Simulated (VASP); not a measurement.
# IrPt (R-3m) in VASP: relaxation of volume and atoms at fixed shape with LDA

Aim: the relaxation of volume and atoms at fixed shape of IrPt with LDA.

All numbers are computed with VASP 6.6.1; they aren't measurements. Logs are shortened: lines on timing, memory, paths and dates and some standing lists are left out, and cuts for length are marked.

## (1) The cell of the first run

Symmetry: R-3m, No. 166, trigonal system. The conventional cell has a = 2.785 Å, b = 2.785 Å, c = 13.499 Å, α = 90.00°, β = 90.00°, γ = 120.00°. Within 3.6 Å of Ir (site symmetry -3m) lie 6 Pt at 2.77 Å and 6 Ir at 2.78 Å. Pt (site symmetry -3m) has 6 Ir at 2.77 Å and 6 Pt at 2.78 Å within 3.6 Å.

## (2) Relaxation of volume and atoms at fixed shape, LDA

INCAR reads:

```
SYSTEM = IrPt
ALGO     = Normal         ! electronic algorithm
EDIFF    = 1E-7           ! SCF threshold, eV
EDIFFG   = -0.01          ! ionic threshold
ENCUT    = 500            ! plane-wave cutoff, eV
GGA_COMPAT= .False.      
IBRION   = 2              ! ionic algorithm
ISIF     = 8              ! what is computed and relaxed
ISMEAR   = -1             ! smearing method
LASPH    = .True.         ! aspherical terms in the spheres
LCHARG   = .False.        ! write CHGCAR
LREAL    = .False.        ! projectors in reciprocal space
LWAVE    = .False.        ! write WAVECAR
NELM     = 120            ! most SCF steps
NELMIN   = 4            
NSW      = 80             ! ionic steps
PREC     = Accurate       ! precision mode
SIGMA    = 0.05           ! smearing width, eV
```

KPOINTS reads:

```
k-points
0
Gamma
  10 10 10
  0 0 0
```

POSCAR reads:

```
IrPt
1.0
    1.3924250000      0.8039170000      4.4996970000
   -1.3924250000      0.8039170000      4.4996970000
    0.0000000000     -1.6078340000      4.4996970000
Ir Pt
1 1
Direct
    0.0000000000      0.0000000000      0.0000000000
    0.5000000000      0.5000000000      0.5000000000
```

Potentials or basis: VASP PAW LDA potentials, release 64 (Ir, Pt).

Started as:

```
cat potpaw_LDA.64/Ir/POTCAR potpaw_LDA.64/Pt/POTCAR > POTCAR
mpirun -np 1 vasp_std > vasp.out
```

OUTCAR:

```text
SYSTEM = IrPt
   EDIFF = 1E-7
   EDIFFG = -0.01
   ENCUT = 500
   IBRION = 2
   ISIF = 8
   ISMEAR = -1
   LASPH = .True.
   LREAL = .False.
   NELM = 120
   NELMIN = 4
   NSW = 80
   PREC = Accurate

 ion  position               nearest neighbor table
   1  0.000  0.000  0.000-   2 2.77   2 2.77   2 2.77   2 2.77   2 2.77   2 2.77
   2  0.500  0.500  0.500-   1 2.77   1 2.77   1 2.77   1 2.77   1 2.77   1 2.77

  LATTYP: Found a trigonal (rhomboedric) cell.
 ALAT       =     4.7783263823
 COS(alpha) =     0.8301670170

  Lattice vectors:

 A1 = (   1.3924250000,   0.8039170000,   4.4996970000)
 A2 = (  -1.3924250000,   0.8039170000,   4.4996970000)
 A3 = (   0.0000000000,  -1.6078340000,   4.4996970000)

Analysis of symmetry for initial positions (statically):
=====================================================================
 Subroutine PRICEL returns:
 Original cell was already a primitive cell.

 Routine SETGRP: Setting up the symmetry group for a
 trigonal (rhombohedral) supercell.

 Subroutine GETGRP returns: Found 12 space group operations
 (whereof 12 operations were pure point group operations)
 out of a pool of 12 trial point group operations.

The static configuration has the point symmetry D_3d.

Analysis of symmetry for dynamics (positions and initial velocities):
=====================================================================
 Subroutine PRICEL returns:
 Original cell was already a primitive cell.

 Routine SETGRP: Setting up the symmetry group for a
 trigonal (rhombohedral) supercell.

 Subroutine GETGRP returns: Found 12 space group operations
 (whereof 12 operations were pure point group operations)
 out of a pool of 12 trial point group operations.

The dynamic configuration has the point symmetry D_3d.

 Subroutine INISYM returns: Found 12 space group operations
 (whereof 12 operations are pure point group operations),
 and found     1 'primitive' translations

----------------------------------------------------------------------------------------

                                     Primitive cell

  volume of cell :      30.2216

  direct lattice vectors                    reciprocal lattice vectors
     1.392425000  0.803917000  4.499697000     0.359085768  0.207318251  0.074079062
    -1.392425000  0.803917000  4.499697000    -0.359085768  0.207318251  0.074079062
     0.000000000 -1.607834000  4.499697000     0.000000000 -0.414636503  0.074079062

  length of vectors
     4.778326382  4.778326382  4.778326408     0.421202034  0.421202034  0.421202014

  position of ions in fractional coordinates (direct lattice)
     0.000000000  0.000000000  0.000000000
     0.500000000  0.500000000  0.500000000

  ion indices of the primitive-cell ions
   primitive index   ion index
                 1           1
                 2           2

----------------------------------------------------------------------------------------

 KPOINTS: k-points

Automatic generation of k-mesh.
 Grid dimensions read from file:
 generate k-points for:   10   10   10

 Generating k-lattice:

  Cartesian coordinates                     Fractional coordinates (reciprocal lattice)
     0.035908577  0.020731825  0.007407906     0.100000000  0.000000000 -0.000000000
    -0.035908577  0.020731825  0.007407906     0.000000000  0.100000000 -0.000000000
     0.000000000 -0.041463650  0.007407906    -0.000000000 -0.000000000  0.100000000

  Length of vectors
     0.042120203  0.042120203  0.042120201

  Shift w.r.t. Gamma in fractional coordinates (k-lattice)
     0.000000000  0.000000000  0.000000000

 Subroutine IBZKPT returns following result:
 ===========================================

 Found    116 irreducible k-points:

 Following reciprocal coordinates:
            Coordinates               Weight
  0.000000  0.000000  0.000000      1.000000
  0.100000  0.000000 -0.000000      6.000000
  0.200000  0.000000 -0.000000      6.000000
  0.300000  0.000000 -0.000000      6.000000
  0.400000  0.000000 -0.000000      6.000000
  0.500000  0.000000 -0.000000      3.000000
[... 16 lines left out ...]
  0.300000  0.300000 -0.000000      6.000000
  0.400000  0.300000 -0.000000     12.000000
 [... further k-points ...]
   k-points           NKPTS =    116   k-points in BZ     NKDIM =    116   number of bands    NBANDS=     13
   number of dos      NEDOS =    301   number of ions     NIONS =      2
   total plane-waves  NPLWV =  46656
   dimension x,y,z NGX =    36 NGY =   36 NGZ =   36
   dimension x,y,z NGXF=    72 NGYF=   72 NGZF=   72
   ions per type =               1   1
   NGX,Y,Z   is equivalent  to a cutoff of  12.52, 12.52, 12.52 a.u.
   NGXF,Y,Z  is equivalent  to a cutoff of  25.05, 25.05, 25.05 a.u.
 SYSTEM =  IrPt
   PREC   = accura    normal or accurate (medium, high low for compatibility)
   ISTART =      0    job   : 0-new  1-cont  2-samecut
   ICHARG =      2    charge: 1-file 2-atom 10-const
   ISPIN  =      1    spin polarized calculation?
   LNONCOLLINEAR =      F non collinear calculations
   LSORBIT =      F    spin-orbit coupling
   LASPH  =      T    aspherical Exc in radial PAW
   ENCUT  =  500.0 eV  36.75 Ry    6.06 a.u.   8.71  8.71  8.71*2*pi/ulx,y,z
   NELM   =    120;   NELMIN=  4; NELMDL= -5     # of ELM steps
   EDIFF  = 0.1E-06   stopping-criterion for ELM
   LREAL  =      F    real-space projection
   EDIFFG = -.1E-01   stopping-criterion for IOM
   NSW    =     80    number of steps for IOM
   IBRION =      2    ionic relax: 0-MD 1-quasi-New 2-CG
   NFREE  =      1    steps in history (QN), initial steepest desc. (CG)
   ISIF   =      8    stress and relaxation
   ISYM   =      2    0-nonsym 1-usesym 2-fastsym
   POTIM  = 0.5000    time-step for ionic-motion
   TEBEG  =    0.0;   TEEND  =   0.0 temperature during run
   PSTRESS=    0.0 pullay stress
   NELECT =      19.0000    total number of electrons
   NUPDOWN=      -1.0000    fix difference up-down
   EMIN   =  10.00;   EMAX   =-10.00  energy-range for DOS
   EFERMI =   0.00;   METHOD = LEGACY
   ISMEAR =    -1;   SIGMA  =   0.05  broadening in eV -4-tet -1-fermi 0-gaus
   EFERMI_NEDOS =   21; number of points for ismear=-14 and -15
   IALGO  =     38    algorithm
   IMIX   =      4    mixing-type and parameters
     AMIX     =   0.40;   BMIX     =  1.00
     AMIX_MAG =   1.60;   BMIX_MAG =  1.00
  volume/ion in A,a.u.               =      15.11       101.97
  Fermi-wavevector in a.u.,A,eV,Ry     =   1.402448  2.650243 26.760770  1.966861
  Thomas-Fermi vector in A             =   2.525209
   LORBIT       =      0    0 simple, 1 ext, 2 COOP (PROOUT), +10 PAW based schemes
   GGA     = CA    functional components
   LHFCALC =     F    Hartree Fock is set to
   AEXX    =    0.0000 exact exchange contribution
   IVDW    =     0    specifies the selected vdW correction
   LEPSILON=     F    determine dielectric tensor
   LRPA    =     F    only Hartree local field effects (RPA)
 conjugate gradient relaxation of ions
 non-spin polarized calculation
  energy-cutoff  :      500.00
  volume of cell :       30.22
 maximum number of plane-waves:       780
   NGX = 17   NGY = 17   NGZ = 17

--------------------------------------- Ionic step        1  -------------------------------------------

 number of electron      19.0000001 magnetization

 Free energy of the ion-electron system (eV)
  ---------------------------------------------------
  ext. energy  EPLUGINS =         0.00000000
  ---------------------------------------------------
  free energy    TOTEN  =       -17.61155263 eV

  energy without entropy =      -17.59028135  energy(sigma->0) =      -17.60091699

------------------------ aborting loop because EDIFF is reached ----------------------------------------

  FORCE on cell =-STRESS in cart. coord.  units (eV):
  Direction    XX          YY          ZZ          XY          YZ          ZX
  --------------------------------------------------------------------------------------
  -------------------------------------------------------------------------------------
  Total       -2.9944536     -2.9944539     -3.0710938      0.0000000      0.0000000      0.0000000
  in kB     -158.7488617   -158.7488821   -162.8118878      0.0000000      0.0000000      0.0000000
  external PRESSURE =    -160.1032105 kB  Pullay stress =       0.0000000 kB
[... 129 lines left out ...]
  energy  without entropy=      -17.6723175123  energy(sigma->0) =      -17.68213850

--------------------------------------- Ionic step        5  -------------------------------------------

 number of electron      18.9999999 magnetization

 Free energy of the ion-electron system (eV)
  ---------------------------------------------------
  ext. energy  EPLUGINS =         0.00000000
  ---------------------------------------------------
  free energy    TOTEN  =       -17.69199104 eV

  energy without entropy =      -17.67237989  energy(sigma->0) =      -17.68218546

 E-fermi :  11.1462     XC(G=0): -14.0189

 val. band max:       11.1450428980   @ k =  -0.4000   0.4000   0.3000
 cond. band min:      11.1469390526   @ k =  -0.3000   0.1000   0.0000
 fundamental gap:      0.0018961546
 Fermi energy:        11.1462443455

 k-point     1 :       0.0000    0.0000    0.0000
  band No.  band energies     occupation
      1       0.2107      2.00000
      2       3.1823      2.00000
      3       6.8189      2.00000
      4       6.8189      2.00000
      5       7.1949      2.00000
      6       7.2040      2.00000
      7       7.2040      2.00000
      8       9.6092      2.00000
      9       9.6092      2.00000
     10      10.5065      1.99999
     11      11.6844      0.00004
     12      11.6844      0.00004
     13      17.9293      0.00000
[... 353 lines left out ...]
 k-point    24 :       0.4000    0.3000   -0.0000
  band No.  band energies     occupation
      1       3.3276      2.00000
      2       4.1681      2.00000
      3       4.6125      2.00000
      4       6.9522      2.00000
      5       7.3194      2.00000
      6       7.6088      2.00000
      7       8.3829      2.00000
      8      10.2828      2.00000
      9      10.5079      1.99999
     10      11.3702      0.02243
     11      11.9330      0.00000
     12      15.0681      0.00000
     13      20.4989      0.00000

 [... further k-points ...]

------------------------ aborting loop because EDIFF is reached ----------------------------------------

  FORCE on cell =-STRESS in cart. coord.  units (eV):
  Direction    XX          YY          ZZ          XY          YZ          ZX
  --------------------------------------------------------------------------------------
  -------------------------------------------------------------------------------------
  Total        0.0055415      0.0055415     -0.0079153     -0.0000000     -0.0000000      0.0000000
  in kB        0.3094019      0.3094020     -0.4419390     -0.0000000     -0.0000000      0.0000000
  external PRESSURE =       0.0589550 kB  Pullay stress =       0.0000000 kB
[... 17 lines left out ...]
  FREE ENERGIE OF THE ION-ELECTRON SYSTEM (eV)
  ---------------------------------------------------
  free  energy   TOTEN  =       -17.6919910414 eV

  energy  without entropy=      -17.6723798864  energy(sigma->0) =      -17.68218546

 reached required accuracy - stopping structural energy minimisation
```

Run time: 8.6 min. Hardware: 1 thread of Intel Xeon (Emerald Rapids), shared host; peak memory 0.23 GiB.

Results:

```yaml
Free_energy: -17.6920 eV
Relaxed_volume: 14.35 Å³/atom
Relaxed_cell: a = 4.697 Å, b = 4.697 Å, c = 4.697 Å, α = 33.88°, β = 33.88°, γ = 33.88°
Space_group_after_relaxing_to_0.1_Å: R-3m (No. 166)
Pressure_after_relaxing: 0.0 GPa
Band_gap_on_the_k_mesh: zero (an odd number of electrons rules out a gap without spin polarisation)
```

Stress tensor (GPa, compression positive):
```
 0.03  0.00  0.00
 0.00  0.03  0.00
 0.00  0.00 -0.04
```

Final structure:
```xyz
2
Lattice="1.3686 0.7902 4.4227 -1.3686 0.7902 4.4227 0.0000 -1.5803 4.4227" Properties=species:S:1:pos:R:3 pbc="T T T"
Ir    0.0000    0.0000    0.0000
Pt    0.0000    0.0000    6.6340
```

Levels at points of the mesh, in eV from the Fermi level:
| k point | band 6 | band 7 | band 8 | band 9 | band 10 | band 11 | band 12 | band 13 |
| --- | --- | --- | --- | --- | --- | --- | --- | --- |
| (0.00, 0.00, 0.00) | -3.94 | -3.94 | -1.54 | -1.54 | -0.64 | 0.54 | 0.54 | 6.78 |
| (0.50, 0.00, 0.00) | -3.54 | -2.76 | -1.79 | -0.08 | 1.15 | 3.05 | 3.82 | 7.59 |
| (0.50, 0.50, 0.00) | -0.76 | -0.13 | 0.29 | 0.64 | 1.06 | 1.27 | 1.66 | 6.58 |
| (0.50, 0.50, 0.50) | -3.95 | -3.21 | -3.21 | -1.96 | -1.96 | -0.85 | -0.85 | 13.67 |

Caveat: spin-orbit coupling is left out, which moves the levels of the heavy elements.
